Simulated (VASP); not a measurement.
Write the native input for VASP 6.6.1 that does the following.

| Quantity | Value |
| --- | --- |
| Task | single point |
| Functional | PBE |
| Potentials or basis | VASP PAW PBE potentials, release 64 (Sc_sv, V_sv, W_sv, S) |
| Cutoff | 520 eV |
| k mesh | 12 × 12 × 6 |
| Occupations | gaussian, width 0.1 eV |
| Spin | no spin polarisation |
| Dipole correction | no |
| Further INCAR settings | ALGO = Normal; EDIFF = 1e-06; NBANDS = 40 |

The structure of ScV2WS2 lies in POSCAR:

```
ScV2WS2
1.0
    4.1198485050      0.0000000000      0.0000000000
   -2.0599242525      3.5678934651      0.0000000000
    0.0000000000      0.0000000000      6.1268188462
Sc V W S
1 2 1 2
Direct
    0.0000000000      0.0000000000      0.5000000000
    0.6666666667      0.3333333333      0.8496400656
    0.3333333333      0.6666666667      0.1503599344
    0.0000000000      0.0000000000      0.0000000000
    0.6666666667      0.3333333333      0.2538046023
    0.3333333333      0.6666666667      0.7461953977
```

The cell was generated, and may not be a known phase.

One way to write it, as run:

INCAR

```
SYSTEM = ScV2WS2
PREC = Accurate
ENCUT = 520
EDIFF = 1E-6
ISMEAR = 0
SIGMA = 0.1
LREAL = .FALSE.
LASPH = .TRUE.
NELM = 60
ALGO = Normal
ISIF = 2
LWAVE = .FALSE.
LCHARG = .TRUE.
GGA = PE
LELF = .TRUE.
LVHAR = .TRUE.
NBANDS = 40
```

KPOINTS

```
Automatic mesh
0
G
  12 12 6
  0 0 0
```

Potentials or basis: VASP PAW PBE potentials, release 64 (Sc_sv, V_sv, W_sv, S).

Command:

```sh
$ cat potpaw_PBE.64/Sc_sv/POTCAR potpaw_PBE.64/V_sv/POTCAR potpaw_PBE.64/W_sv/POTCAR potpaw_PBE.64/S/POTCAR > POTCAR
$ mpirun -np 1 vasp_std > vasp.out
```

It gave:

- Pressure: 0.3 GPa
- Largest force: 0.016 eV/Å
- Band gap on the k mesh: zero (an odd number of electrons rules out a gap without spin polarisation)

Caveat: spin-orbit coupling is left out, which moves the levels of the heavy elements; the run has no spin polarisation.

Wall time 4 min on 1 thread of Intel(R) Xeon(R) Platinum 8488C (Sapphire Rapids) (shared host), peak memory 0.47 GiB.
